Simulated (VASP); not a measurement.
# ZrN (rocksalt type) (Fm-3m) in VASP: a series of runs, part 2 of 2

VASP 6.6.1. Earlier steps stand in the parts before.

### Step 4. Single point, PBE

This run uses another cell than the first one, of 12.13 Å³/atom.

Contents of INCAR:

```
SYSTEM = ZrN
ALGO = Normal
EDIFF = 1E-6
ENCUT = 600
GGA = PE
GGA_COMPAT = .False.
ISIF = 2
ISMEAR = -1
LASPH = .True.
LCHARG = .False.
LREAL = .False.
LWAVE = .False.
NBANDS = 16
NELM = 120
PREC = Accurate
SIGMA = 0.08
```

Contents of KPOINTS:

```
k-points
0
Gamma
  16 16 16
  0 0 0
```

Contents of POSCAR:

```
ZrN
1.0
    0.0000000000      2.2974165750      2.2974165750
    2.2974165750      0.0000000000      2.2974165750
    2.2974165750      2.2974165750      0.0000000000
Zr N
1 1
Direct
    0.0000000000      0.0000000000      0.0000000000
    0.5000000000      0.5000000000      0.5000000000
```

Potentials or basis: VASP PAW PBE potentials, release 64 (Zr_sv, N).

Command:

```console
cat potpaw_PBE.64/Zr_sv/POTCAR potpaw_PBE.64/N/POTCAR > POTCAR
mpirun -np 1 vasp_std > vasp.out
```

OUTCAR:

```text
SYSTEM = ZrN
   EDIFF = 1E-6
   ENCUT = 600
   GGA = PE
   ISIF = 2
   ISMEAR = -1
   LASPH = .True.
   LREAL = .False.
   NELM = 120
   PREC = Accurate

 ion  position               nearest neighbor table
   1  0.000  0.000  0.000-   2 2.30   2 2.30   2 2.30   2 2.30   2 2.30   2 2.30
   2  0.500  0.500  0.500-   1 2.30   1 2.30   1 2.30   1 2.30   1 2.30   1 2.30

  LATTYP: Found a face centered cubic cell.
 ALAT       =     4.5948331500

  Lattice vectors:

 A1 = (   0.0000000000,   2.2974165750,   2.2974165750)
 A2 = (   2.2974165750,   0.0000000000,   2.2974165750)
 A3 = (   2.2974165750,   2.2974165750,   0.0000000000)

Analysis of symmetry for initial positions (statically):
=====================================================================
 Subroutine PRICEL returns:
 Original cell was already a primitive cell.

 Routine SETGRP: Setting up the symmetry group for a
 face centered cubic supercell.

 Subroutine GETGRP returns: Found 48 space group operations
 (whereof 48 operations were pure point group operations)
 out of a pool of 48 trial point group operations.

The static configuration has the point symmetry O_h .

[... 160 lines left out ...]
 E-fermi :  11.8913     XC(G=0): -12.4701

 val. band max:       11.8779210332   @ k =   0.4375   0.1875   0.0625
 cond. band min:      11.8923212513   @ k =  -0.1250   0.0625   0.0000
 fundamental gap:      0.0144002181
 Fermi energy:        11.8913045896

 k-point     1 :       0.0000    0.0000    0.0000
  band No.  band energies     occupation
      1     -37.7238      2.00000
      2     -15.3517      2.00000
      3     -15.3517      2.00000
      4     -15.3517      2.00000
      5      -4.3603      2.00000
      6       9.2371      2.00000
[... 433 lines left out ...]
      3     -15.3789      2.00000
      4     -15.3529      2.00000
      5      -4.1568      2.00000
      6       8.3495      2.00000
[... 8 lines left out ...]
     15      21.7421      0.00000
     16      32.0267      0.00000

 [... further k-points ...]

------------------------ aborting loop because EDIFF is reached ----------------------------------------

  FORCE on cell =-STRESS in cart. coord.  units (eV):
  Direction    XX          YY          ZZ          XY          YZ          ZX
  --------------------------------------------------------------------------------------
  -------------------------------------------------------------------------------------
  Total        0.0228455      0.0228455      0.0228455      0.0000000      0.0000000      0.0000000
  in kB        1.5092561      1.5092561      1.5092561      0.0000000      0.0000000      0.0000000
  external PRESSURE =       1.5092561 kB  Pullay stress =       0.0000000 kB

 VOLUME and BASIS-vectors are now :
 -----------------------------------------------------------------------------
  energy-cutoff  :      600.00
  volume of cell :       24.25
      direct lattice vectors                 reciprocal lattice vectors
     0.000000000  2.297416575  2.297416575    -0.217635759  0.217635759  0.217635759
     2.297416575  0.000000000  2.297416575     0.217635759 -0.217635759  0.217635759
     2.297416575  2.297416575  0.000000000     0.217635759  0.217635759 -0.217635759

 POSITION                                       TOTAL-FORCE (eV/Angst)
 -----------------------------------------------------------------------------------
      0.00000      0.00000      0.00000         0.000000      0.000000      0.000000
      2.29742      2.29742      2.29742        -0.000000     -0.000000     -0.000000
 -----------------------------------------------------------------------------------
    total drift:                                0.000000      0.000000      0.000000

  FREE ENERGIE OF THE ION-ELECTRON SYSTEM (eV)
  ---------------------------------------------------
  free  energy   TOTEN  =       -20.3800859562 eV

  energy  without entropy=      -20.3663006969  energy(sigma->0) =      -20.37319333
```

OSZICAR:

```text
N       E                     dE             d eps       ncg     rms          rms(c)
DAV:   1     0.129416830773E+03    0.12942E+03   -0.10049E+04  4640   0.119E+03
DAV:   2    -0.185828501314E+02   -0.14800E+03   -0.13885E+03  6064   0.327E+02
DAV:   3    -0.237758579879E+02   -0.51930E+01   -0.51613E+01  6752   0.579E+01
DAV:   4    -0.238479378461E+02   -0.72080E-01   -0.72060E-01  5888   0.585E+00
DAV:   5    -0.238491300196E+02   -0.11922E-02   -0.11922E-02  6432   0.522E-01    0.214E+01
DAV:   6    -0.205439803252E+02    0.33051E+01   -0.72376E+00  5480   0.260E+01    0.819E+00
DAV:   7    -0.204093938847E+02    0.13459E+00   -0.52814E-01  5512   0.674E+00    0.662E+00
DAV:   8    -0.203946811899E+02    0.14713E-01   -0.23600E-01  6240   0.440E+00    0.368E+00
DAV:   9    -0.203801543833E+02    0.14527E-01   -0.48408E-02  5200   0.205E+00    0.954E-01
DAV:  10    -0.203801035733E+02    0.50810E-04   -0.19962E-03  5672   0.478E-01    0.122E-01
DAV:  11    -0.203800903926E+02    0.13181E-04   -0.44439E-05  5984   0.562E-02    0.711E-02
DAV:  12    -0.203800864665E+02    0.39261E-05   -0.77672E-06  5584   0.217E-02    0.585E-03
DAV:  13    -0.203800859562E+02    0.51028E-06   -0.22979E-07  3064   0.542E-03
   1 F= -.20380086E+02 E0= -.20373193E+02  d E =-.137853E-01
```

Run time: 33 s. Hardware: 1 thread of Intel Xeon 6975P-C (Granite Rapids), shared host; peak memory 0.21 GiB.

What came out:

```
Free energy            : -20.3801 eV
Pressure               : 0.2 GPa
Band gap on the k mesh : zero (an odd number of electrons rules out a gap without spin polarisation)
```

Caveat: an odd number of electrons without spin polarisation forces a metal; a magnetic or distorted state may lie lower.

### Step 5. Summary

| cell | k mesh | gap on the mesh (eV) | pressure (GPa) |
| --- | --- | --- | --- |
| a = 2.983 Å, angles 60.0°, 2 atoms | 17 × 17 × 17 | none | 110.6 |
| a = 2.991 Å, angles 60.0°, 2 atoms | 17 × 17 × 17 | none | 105.7 |
| a = 3.249 Å, angles 60.0°, 2 atoms | 16 × 16 × 16 | none | 0.2 |

Alike in all rows: task single point; level PBE; potentials or basis VASP PAW PBE potentials, release 64 (Zr_sv, N); no spin polarisation; cutoff (eV) 600; smearing fermi-dirac 0.08 eV.

Caveats: an odd number of electrons without spin polarisation forces a metal; a magnetic or distorted state may lie lower; the cell stands under pressure (at least some runs).

Absolute energies hang on the potentials; compare differences alone.

The gap in the log of VASP goes by the Fermi energy; the results here count the filled bands.